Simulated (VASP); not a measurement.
Set up this calculation in VASP 6.6.1, as the native input.

* Task: single point
* Functional: PBE
* Dispersion: D3(BJ)
* Potentials or basis: VASP PAW PBE potentials, release 64 (O, Hf_pv, Cl)
* Cutoff: 520 eV
* k mesh: 9 × 9 × 1
* Occupations: gaussian, width 0.05 eV
* Spin: collinear spin
* Starting moments: [0.0, 0.0, 0.0, 0.0, 0.0, 0.0, 1.0] μB
* Dipole correction: yes
* Further INCAR settings: ALGO = Normal; EDIFF = 1e-06; NBANDS = 38; NELMDL = -8

The structure of Hf2ClO4 lies in POSCAR:

```
Hf2ClO4
1.0
    3.5874453701      0.0000000000      0.0000000000
   -1.7937226850      3.1068188252      0.0000000000
    0.0000000000      0.0000000000     21.4612281329
O Hf Cl
4 2 1
Direct
    0.0000000000      0.0000000000      0.1863826234
    0.3333333333      0.6666666667      0.2546251504
    0.6666666667      0.3333333333      0.3182215794
    0.0000000000      0.0000000000      0.3895969085
    0.6666666667      0.3333333333      0.2205038869
    0.3333333333      0.6666666667      0.3527665830
    0.1666666667      0.6666666667      0.4921073513
```

One way to write it, as run:

INCAR

```
SYSTEM = Hf2ClO4
PREC = Accurate
ENCUT = 520
EDIFF = 1E-6
ISMEAR = 0
SIGMA = 0.05
LREAL = .FALSE.
LASPH = .TRUE.
NELM = 200
ALGO = Normal
ISIF = 2
LWAVE = .FALSE.
LCHARG = .FALSE.
ISPIN = 2
MAGMOM = 0 0 0 0 0 0 1
LORBIT = 11
LMAXMIX = 4
LDIPOL = .TRUE.
IDIPOL = 3
DIPOL = 0.5 0.5 0.316
GGA = PE
IVDW = 12
NBANDS = 38
GGA_COMPAT = .FALSE.
NELMDL = -8
```

KPOINTS

```
Automatic mesh
0
G
  9 9 1
  0 0 0
```

Potentials or basis: VASP PAW PBE potentials, release 64 (O, Hf_pv, Cl).

Run with:

```console
$ cat potpaw_PBE.64/O/POTCAR potpaw_PBE.64/Hf_pv/POTCAR potpaw_PBE.64/Cl/POTCAR > POTCAR
$ mpirun -np 1 vasp_std > vasp.out
```

It gave:

```yaml
Largest_force: 1.248 eV/Å
Band_gap_on_the_k_mesh: zero (filled and empty bands overlap)
Net_moment: 1.00 μB per cell
Site_moments: O +0.00, +0.02, +0.16 (each value once); Hf -0.00; Cl +0.61 μB
Valence_electrons_inside_the_program's_atomic_spheres: O 5.03, 5.13, 5.12, 4.99; Hf 8.18, 8.14; Cl 4.94
Dispersion_energy_per_atom: -0.163 eV
```

Caveat: spin-orbit coupling is left out, which moves the levels of the heavy elements.

Run time: 35 min on 1 thread of Oxide Virtual Turin-like Processor, with other jobs on the host, peak memory 0.76 GiB.
